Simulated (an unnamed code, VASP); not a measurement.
Two plane-wave programs on InSb

INCAR

```
PREC = Accurate ; ENCUT = 500
EDIFF = 1E-6 ; ISMEAR = 0
SIGMA = 0.1 ; LREAL = False
LASPH = True ; NELM = 120
ALGO = Normal ; ISIF = 2
LWAVE = False ; LCHARG = False
NBANDS = 16 ; GGA_COMPAT = False
```

The input KPOINTS:

```
regular mesh
0
Gamma
  6 6 6
```

The input POSCAR:

```
InSb
1.0
    0.0000000000      3.3166107100      3.3166107100
    3.3166107100      0.0000000000      3.3166107100
    3.3166107100      3.3166107100      0.0000000000
In Sb
1 1
Direct
    0.0000000000      0.0000000000      0.0000000000
    0.7500000000      0.7500000000      0.7500000000
```

Input for the unnamed code:

```yaml
crystal:
  lattice:
    - [0.0, 3.31661071, 3.31661071]
    - [3.31661071, 0.0, 3.31661071]
    - [3.31661071, 3.31661071, 0.0]
  atoms:
    - { symbol: In, position: [0.0, 0.0, 0.0] }
    - { symbol: Sb, position: [0.75, 0.75, 0.75] }
basis:
  ecutwfc: 420
kpoints:
  mp_grid: { grid: [6, 6, 6] }
hamiltonian:
  xc: lda
  pseudopotentials: { kind: paw, paw: { folder: soft_1 } }
scf:
  occupations: { method: gaussian, width: 0.1 }
output:
  forces: true
  stress: true
  eigenvalues: true
```

Alike in both runs: task single point; functional LDA; k mesh 6 × 6 × 6; occupations gaussian, width 0.1 eV; no spin polarisation.

```csv
,VASP,unnamed code
version,VASP 6.6.1,unnamed code
potentials or method,"VASP PAW LDA potentials, release 64 (In_d, Sb), cutoff 500 eV","scalar-relativistic, plane waves, PAW"
valence electrons in the cell,18,28
```

```csv
,VASP,unnamed code,unnamed code less VASP
gap on the k mesh at the Fermi level (eV),none,none,-
pressure (GPa),-3.1,-3.1,-0.05
```

LDA's correlation is that of Perdew and Zunger in VASP and of Perdew and Wang (1992) in the unnamed code. A gap of «none» marks a metal or a gap that the smearing closes. VASP's potentials hold 18 valence electrons a cell and the unnamed code's 28, so a difference there can come from the potentials and not from the codes.

Neither program's run includes spin-orbit coupling.

Run times:

- unnamed code: 0.81 s of wall time on 4 threads of an Arm Neoverse V1, started by `dft run input.yaml --threads 4 --pin off --max-ram 10240MiB --backend cpu --events-out ev --progress --plain --runs-dir out`.

Each run was timed once on a shared host, so it is rough. A run may also have computed things that aren't shown. The unnamed code was a development build. These times show the scale of the cost.
